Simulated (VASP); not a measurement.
# MoS2 in VASP: notebook, part 2 of 2

VASP 6.6.1.

### Step 6. Single point, PBE+D3(BJ)

This run uses another cell than the first one.

INCAR

```
SYSTEM = MoS2
PREC = Accurate
ENCUT = 400
EDIFF = 1E-6
ISMEAR = 0
SIGMA = 0.1
LREAL = .False.
LASPH = .True.
NELM = 120
ALGO = Normal
ISIF = 2
LWAVE = .False.
LCHARG = .False.
LDIPOL = .True.
IDIPOL = 3
DIPOL = 0.5 0.5 0.500
GGA = PE
IVDW = 12
NBANDS = 20
GGA_COMPAT = .False.
NELMDL = -8
```

KPOINTS

```
Automatic mesh
0
Gamma
  15 15 1
  0 0 0
```

POSCAR

```
MoS2
1.0
    3.1350000000      0.0000000000      0.0000000000
   -1.5675000000      2.7149896409      0.0000000000
    0.0000000000      0.0000000000     32.0000000000
Mo S
1 2
Direct
    0.0000000000      0.0000000000      0.5000000000
    0.3333333333      0.6666666667      0.5535625000
    0.6666666667      0.3333333333      0.4464375000
```

Potentials or basis: VASP PAW PBE potentials, release 64 (Mo_sv, S).

Launch:

```sh
> cat potpaw_PBE.64/Mo_sv/POTCAR potpaw_PBE.64/S/POTCAR > POTCAR
> mpirun -np 1 vasp_std > vasp.out
```

OUTCAR:

```text
SYSTEM = MoS2
   PREC = Accurate
   ENCUT = 400
   EDIFF = 1E-6
   ISMEAR = 0
   LREAL = .False.
   LASPH = .True.
   NELM = 120
   ISIF = 2
   GGA = PE
   IVDW = 12
   NELMDL = -8
 IVDW          = 12

 ion  position               nearest neighbor table
   1  0.000  0.000  0.500-   2 2.49   3 2.49   3 2.49   2 2.49   3 2.49   2 2.49
   2  0.333  0.667  0.554-   1 2.49   1 2.49   1 2.49
   3  0.667  0.333  0.446-   1 2.49   1 2.49   1 2.49

  LATTYP: Found a hexagonal cell.
 ALAT       =     3.1350000000
 C/A-ratio  =    10.2073365231

  Lattice vectors:

 A1 = (   3.1350000000,   0.0000000000,   0.0000000000)
 A2 = (  -1.5675000000,   2.7149896409,   0.0000000000)
 A3 = (   0.0000000000,   0.0000000000,  32.0000000000)

Analysis of symmetry for initial positions (statically):
=====================================================================
 Subroutine PRICEL returns:
 Original cell was already a primitive cell.

 Routine SETGRP: Setting up the symmetry group for a
 hexagonal supercell.

 Subroutine GETGRP returns: Found 12 space group operations
 (whereof 12 operations were pure point group operations)
 out of a pool of 24 trial point group operations.

The static configuration has the point symmetry D_3d.

Analysis of symmetry for dynamics (positions and initial velocities):
=====================================================================
 Subroutine PRICEL returns:
 Original cell was already a primitive cell.

 Routine SETGRP: Setting up the symmetry group for a
 hexagonal supercell.

 Subroutine GETGRP returns: Found 12 space group operations
 (whereof 12 operations were pure point group operations)
 out of a pool of 24 trial point group operations.

The dynamic configuration has the point symmetry D_3d.

 Subroutine INISYM returns: Found 12 space group operations
 (whereof 12 operations are pure point group operations),
 and found     1 'primitive' translations

----------------------------------------------------------------------------------------

                                     Primitive cell

  volume of cell :     272.3678

  direct lattice vectors                    reciprocal lattice vectors
     3.135000000  0.000000000  0.000000000     0.318979266  0.184162765  0.000000000
    -1.567500000  2.714989641  0.000000000     0.000000000  0.368325531  0.000000000
     0.000000000  0.000000000 32.000000000     0.000000000  0.000000000  0.031250000

  length of vectors
     3.135000000  3.135000000 32.000000000     0.368325531  0.368325531  0.031250000

  position of ions in fractional coordinates (direct lattice)
     0.000000000  0.000000000  0.500000000
     0.333333333  0.666666667  0.553562500
     0.666666667  0.333333333  0.446437500

  ion indices of the primitive-cell ions
   primitive index   ion index
                 1           1
                 2           2
                 3           3

----------------------------------------------------------------------------------------

 KPOINTS: Automatic mesh

Automatic generation of k-mesh.
 Grid dimensions read from file:
 generate k-points for:   15   15    1

 Generating k-lattice:

  Cartesian coordinates                     Fractional coordinates (reciprocal lattice)
     0.021265284  0.012277518  0.000000000     0.066666667  0.000000000  0.000000000
     0.000000000  0.024555035  0.000000000     0.000000000  0.066666667  0.000000000
     0.000000000  0.000000000  0.031250000     0.000000000  0.000000000  1.000000000

  Length of vectors
     0.024555035  0.024555035  0.031250000

  Shift w.r.t. Gamma in fractional coordinates (k-lattice)
     0.000000000  0.000000000  0.000000000

 Subroutine IBZKPT returns following result:
 ===========================================

 Found     27 irreducible k-points:

 Following reciprocal coordinates:
            Coordinates               Weight
  0.000000  0.000000  0.000000      1.000000
  0.066667  0.000000  0.000000      6.000000
  0.133333  0.000000  0.000000      6.000000
  0.200000  0.000000  0.000000      6.000000
  0.266667  0.000000  0.000000      6.000000
  0.333333  0.000000  0.000000      6.000000
[... 16 lines left out ...]
  0.333333  0.200000  0.000000     12.000000
  0.400000  0.200000  0.000000      6.000000
 [... further k-points ...]
   k-points           NKPTS =     27   k-points in BZ     NKDIM =     27   number of bands    NBANDS=     20
   number of dos      NEDOS =    301   number of ions     NIONS =      3
   total plane-waves  NPLWV =  84000
   dimension x,y,z NGX =    20 NGY =   20 NGZ =  210
   dimension x,y,z NGXF=    40 NGYF=   40 NGZF=  420
   ions per type =               1   2
   NGX,Y,Z   is equivalent  to a cutoff of  10.61, 10.61, 10.91 a.u.
   NGXF,Y,Z  is equivalent  to a cutoff of  21.21, 21.21, 21.82 a.u.
 SYSTEM =  MoS2
   PREC   = accura    normal or accurate (medium, high low for compatibility)
   ISTART =      0    job   : 0-new  1-cont  2-samecut
   ICHARG =      2    charge: 1-file 2-atom 10-const
   ISPIN  =      1    spin polarized calculation?
   LNONCOLLINEAR =      F non collinear calculations
   LSORBIT =      F    spin-orbit coupling
   LASPH  =      T    aspherical Exc in radial PAW
   ENCUT  =  400.0 eV  29.40 Ry    5.42 a.u.   5.11  5.11 52.18*2*pi/ulx,y,z
   NELM   =    120;   NELMIN=  2; NELMDL= -8     # of ELM steps
   EDIFF  = 0.1E-05   stopping-criterion for ELM
   LREAL  =      F    real-space projection
   EDIFFG = 0.1E-04   stopping-criterion for IOM
   NSW    =      0    number of steps for IOM
   IBRION =     -1    ionic relax: 0-MD 1-quasi-New 2-CG
   NFREE  =      0    steps in history (QN), initial steepest desc. (CG)
   ISIF   =      2    stress and relaxation
   ISYM   =      2    0-nonsym 1-usesym 2-fastsym
   POTIM  = 0.5000    time-step for ionic-motion
   TEBEG  =    0.0;   TEEND  =   0.0 temperature during run
   PSTRESS=    0.0 pullay stress
   NELECT =      26.0000    total number of electrons
   NUPDOWN=      -1.0000    fix difference up-down
   EMIN   =  10.00;   EMAX   =-10.00  energy-range for DOS
   EFERMI =   0.00;   METHOD = LEGACY
   ISMEAR =     0;   SIGMA  =   0.10  broadening in eV -4-tet -1-fermi 0-gaus
   EFERMI_NEDOS =   21; number of points for ismear=-14 and -15
   IALGO  =     38    algorithm
   IMIX   =      4    mixing-type and parameters
     AMIX     =   0.40;   BMIX     =  1.00
     AMIX_MAG =   1.60;   BMIX_MAG =  1.00
  volume/ion in A,a.u.               =      90.79       612.68
  Fermi-wavevector in a.u.,A,eV,Ry     =   0.748194  1.413881  7.616457  0.559794
  Thomas-Fermi vector in A             =   1.844425
   LORBIT       =      0    0 simple, 1 ext, 2 COOP (PROOUT), +10 PAW based schemes
   GGA     = PE    functional components
   LHFCALC =     F    Hartree Fock is set to
   AEXX    =    0.0000 exact exchange contribution
   IVDW    =    12    specifies the selected vdW correction
   LEPSILON=     F    determine dielectric tensor
   LRPA    =     F    only Hartree local field effects (RPA)
 non-spin polarized calculation
 Gauss-broadening in eV      SIGMA  =   0.10
  energy-cutoff  :      400.00
  volume of cell :      272.37
 maximum number of plane-waves:      4980
   NGX = 11   NGY = 11   NGZ =105

 number of electron      26.0000001 magnetization

 dipolmoment           0.000000      0.000000     -0.000000 electrons x Angstroem

 Free energy of the ion-electron system (eV)
  ---------------------------------------------------
  ext. energy  EPLUGINS =         0.00000000
  ---------------------------------------------------
  free energy    TOTEN  =       -20.86116150 eV

  energy without entropy =      -20.85488713  energy(sigma->0) =      -20.85802431

 E-fermi :  -2.6710     XC(G=0):  -2.5208

 val. band max:       -2.6999017916   @ k =   0.2667   0.2667   0.0000
 cond. band min:      -2.5932454763   @ k =   0.2000   0.1333   0.0000
 fundamental gap:      0.1066563153
 Fermi energy:        -2.6709706950

 k-point     1 :       0.0000    0.0000    0.0000
  band No.  band energies     occupation
      1     -64.3501      2.00000
      2     -38.4138      2.00000
      3     -38.2481      2.00000
      4     -38.2481      2.00000
      5     -17.2297      2.00000
      6     -16.3648      2.00000
[... 541 lines left out ...]
     19       4.0024      0.00000
     20       6.0420      0.00000

 [... further k-points ...]

------------------------ aborting loop because EDIFF is reached ----------------------------------------

 vacuum level on the upper side and lower side of the slab       (xc-potential included)        -0.007        -0.007

 Edisp (eV)   -0.94021

 E8    (eV) :    -0.4070

  FORCE on cell =-STRESS in cart. coord.  units (eV):
  Direction    XX          YY          ZZ          XY          YZ          ZX
  --------------------------------------------------------------------------------------
  -------------------------------------------------------------------------------------
  Total      -2.27606    -2.27606    -5.14545    -0.00000     0.00000    -0.00000
  in kB     -13.38869   -13.38869   -30.26762    -0.00000     0.00000    -0.00000
  external pressure =      -19.02 kB  Pullay stress =        0.00 kB

 VOLUME and BASIS-vectors are now :
 -----------------------------------------------------------------------------
  energy-cutoff  :      400.00
  volume of cell :      272.37
      direct lattice vectors                 reciprocal lattice vectors
     3.135000000  0.000000000  0.000000000     0.318979266  0.184162765  0.000000000
    -1.567500000  2.714989641  0.000000000     0.000000000  0.368325531  0.000000000
     0.000000000  0.000000000 32.000000000     0.000000000  0.000000000  0.031250000

 POSITION                                       TOTAL-FORCE (eV/Angst)
 -----------------------------------------------------------------------------------
      0.00000      0.00000     16.00000        -0.000000      0.000000      0.000000
     -0.00000      1.80999     17.71400         0.000000     -0.000000     -1.465736
      1.56750      0.90500     14.28600        -0.000000      0.000000      1.465736
 -----------------------------------------------------------------------------------
    total drift:                               -0.000000     -0.000000      0.000000

  FREE ENERGIE OF THE ION-ELECTRON SYSTEM (eV)
  ---------------------------------------------------
  free  energy   TOTEN  =       -21.8013689434 eV

  energy  without entropy=      -21.7950945692  energy(sigma->0) =      -21.79823176

 vacuum level on the upper side and lower side of the slab         2.508         2.508
```

OSZICAR:

```text
N       E                     dE             d eps       ncg     rms          rms(c)
DAV:   1     0.127553306089E+03    0.12755E+03   -0.11687E+04  1512   0.793E+02
DAV:   2    -0.112878798031E+02   -0.13884E+03   -0.13508E+03  1572   0.188E+02
DAV:   3    -0.223851571928E+02   -0.11097E+02   -0.11025E+02  1516   0.486E+01
[... 18 lines left out ...]
DAV:  22    -0.208611481122E+02   -0.14819E-04   -0.33146E-07   988   0.223E-03    0.658E-04
DAV:  23    -0.208611568999E+02   -0.87877E-05   -0.26954E-07   960   0.150E-03    0.526E-04
DAV:  24    -0.208611600231E+02   -0.31233E-05   -0.84657E-08   868   0.922E-04    0.400E-04
DAV:  25    -0.208611612597E+02   -0.12365E-05   -0.40399E-08   856   0.639E-04    0.282E-04
DAV:  26    -0.208611615007E+02   -0.24105E-06   -0.43154E-09   768   0.281E-04
   1 F= -.21801369E+02 E0= -.21798232E+02  d E =-.627437E-02
```

It took 2.2 min on 1 thread of Intel Xeon 8481C, shared host; peak memory 0.33 GiB.

What came out:

```yaml
Free_energy: -21.8014 eV
Largest_force: 1.466 eV/Å
Band_gap_on_the_k_mesh: zero (bands 13 and 14 overlap by 0.41 eV)
Dispersion_energy_per_atom: -0.313 eV
```

Forces on the atoms (eV/Å):
```
Mo   0.000  0.000  0.000
S    0.000  0.000 -1.466
S    0.000  0.000  1.466
```

### Step 7. Summary

```tsv
cell	gap on the mesh (eV)	largest force (eV/Å)
a = 3.239, b = 3.239, c = 32.000 Å, angles 90.0, 90.0, 120.0°, 3 atoms, atomic positions A	none	0.32
a = 3.135, b = 3.135, c = 32.000 Å, angles 90.0, 90.0, 120.0°, 3 atoms, atomic positions B	none	1.11
a = 3.187, b = 3.187, c = 32.000 Å, angles 90.0, 90.0, 120.0°, 3 atoms, atomic positions B	none	0.61
a = 3.187, b = 3.187, c = 32.000 Å, angles 90.0, 90.0, 120.0°, 3 atoms, atomic positions C	none	1.20
a = 3.135, b = 3.135, c = 32.000 Å, angles 90.0, 90.0, 120.0°, 3 atoms, atomic positions D	none	1.47
```

Alike in all rows: task single point; level PBE+D3(BJ); potentials or basis VASP PAW PBE potentials, release 64 (Mo_sv, S); no spin polarisation; k mesh 15 × 15 × 1; cutoff (eV) 400; smearing gaussian 0.1 eV.

Absolute energies hang on the potentials; compare differences alone.

The gap in the log of VASP goes by the Fermi energy; the results here count the filled bands.